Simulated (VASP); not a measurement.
Crystal: Li5C.

```xyz
6
Lattice="2.8470 0.0000 0.0000 -1.4235 2.4656 0.0000 0.0000 0.0000 13.3096" Properties=species:S:1:pos:R:3 pbc="T T T"
Li    1.4235    0.8219    1.3821
Li    0.0000    0.0000    4.1138
Li    1.4235    0.8219    6.6548
Li    0.0000    0.0000    9.1958
Li    1.4235    0.8219   11.9274
C     0.0000    0.0000    0.0000
```

The cell was generated, and may not be a known phase.

* Program: VASP 6.6.1
* Task: relaxation of cell and atoms
* Functional: PBE
* Potentials or basis: VASP PAW PBE potentials, release 64 (Li_sv, C)
* Cutoff: 600 eV
* k mesh: 18 × 18 × 4
* Occupations: gaussian, width 0.1 eV
* Spin: no spin polarisation

At the start: pressure -0.3 GPa; volume 15.57 Å³/atom.

**Question.** Where does the relaxation end?

**Answer.** Over 11 steps the energy falls by 2.8 meV/atom and the volume is 15.51 Å³/atom (-0.4 %); space group P-6m2 (No. 187, to 0.1 Å) before and after.

The path:
```tsv
step	energy change (eV)	largest force (eV/Å)	pressure (GPa)	volume (Å³)
1	0.0000	0.1133	-0.28	93.43
2	-0.0047	0.0675	-0.11	93.06
3	-0.0101	0.0621	0.36	92.08
4	-0.0131	0.0461	0.22	92.58
5	-0.0158	0.0197	-0.04	93.52
6	-0.0159	0.0214	-0.08	93.68
7	-0.0161	0.0199	-0.05	93.51
8	-0.0164	0.0155	0.04	92.97
9	-0.0165	0.0110	-0.01	93.06
10	-0.0165	0.0119	-0.02	93.07
11	-0.0166	0.0077	0.00	93.04
```

Final structure:
```xyz
6
Lattice="2.8988 0.0000 0.0000 -1.4494 2.5105 0.0000 0.0000 0.0000 12.7840" Properties=species:S:1:pos:R:3 pbc="T T T"
Li    1.4494    0.8368    1.3205
Li    0.0000    0.0000    3.9393
Li    1.4494    0.8368    6.3920
Li    0.0000    0.0000    8.8448
Li    1.4494    0.8368   11.4635
C     0.0000    0.0000   12.7840
```

Caveat: the cutoff is under 1.25 times the usual one of these potentials, so pressure, stress and relaxed cells hold a basis-set (Pulay) error.

The PBE cell relaxation behind this (6 atoms in its input) took 15 min on one MPI rank of Intel Xeon Platinum 8488C (Sapphire Rapids). The command was `mpirun -np 1 vasp_std > vasp.out`. The host was shared with other jobs.
